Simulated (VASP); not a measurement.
Wanted: the native input for a VASP 6.6.1 run.

| Property | Result |
| --- | --- |
| Task | relaxation of cell and atoms |
| Functional | PBE |
| Potentials or basis | VASP PAW PBE potentials, release 64 (Si) |
| Cutoff | 500 eV |
| k mesh | 6 × 6 × 4 |
| Occupations | gaussian, width 0.1 eV |
| Spin | no spin polarisation |
| Dipole correction | no |
| Further INCAR settings | ALGO = Normal; EDIFF = 1e-07; IBRION = 2; EDIFFG = -0.04; NSW = 90; ISIF = 3 |

The structure of Si lies in POSCAR:

```
Si
1.0
    3.2311819200      0.0000000000      0.0000000000
    0.0000000000      3.2311819200      0.0000000000
    0.0000000000      0.0000000000      6.0903410100
Si
4
Direct
    0.0000000000      0.5000000000      0.0000000000
    0.5000000000      0.0000000000      0.5000000000
    0.0000000000      0.0000000000      0.2500000000
    0.0000000000      0.0000000000      0.7500000000
```

The cell was generated, and may not be a known phase.

One way to write it, as run:

INCAR

```
SYSTEM = Si
PREC = Accurate
ENCUT = 500
EDIFF = 1E-7
ISMEAR = 0
SIGMA = 0.1
LREAL = .FALSE.
LASPH = .TRUE.
NELM = 120
ALGO = Normal
ISIF = 3
LWAVE = .FALSE.
LCHARG = .FALSE.
GGA = PE
IBRION = 2
NSW = 90
EDIFFG = -0.04
GGA_COMPAT = .FALSE.
NELMIN = 4
```

KPOINTS

```
Automatic mesh
0
G
  6 6 4
  0 0 0
```

Potentials or basis: VASP PAW PBE potentials, release 64 (Si).

Launch:

```bash
$ cat potpaw_PBE.64/Si/POTCAR > POTCAR
$ mpirun -np 1 vasp_std > vasp.out
```

It gave:

- Relaxed volume: 19.97 Å³/atom
- Relaxed cell: a = 3.521 Å, b = 3.521 Å, c = 6.441 Å, α = 90.00°, β = 90.00°, γ = 90.00°
- Space group after relaxing (to 0.1 Å): P4_2/mmc (No. 131)
- Energy gained by relaxing: 294.1 meV/atom
- Ionic steps: 7
- Pressure after relaxing: 0.2 GPa
- Band gap on the k mesh: zero (bands 8 and 9 overlap by 2.89 eV)

Caveat: the volume moved by over 15 % at a fixed basis, so the end points are rough.

Wall time 65 s on 1 thread of Intel Xeon 8481C, with other jobs on the host, peak memory 0.17 GiB.
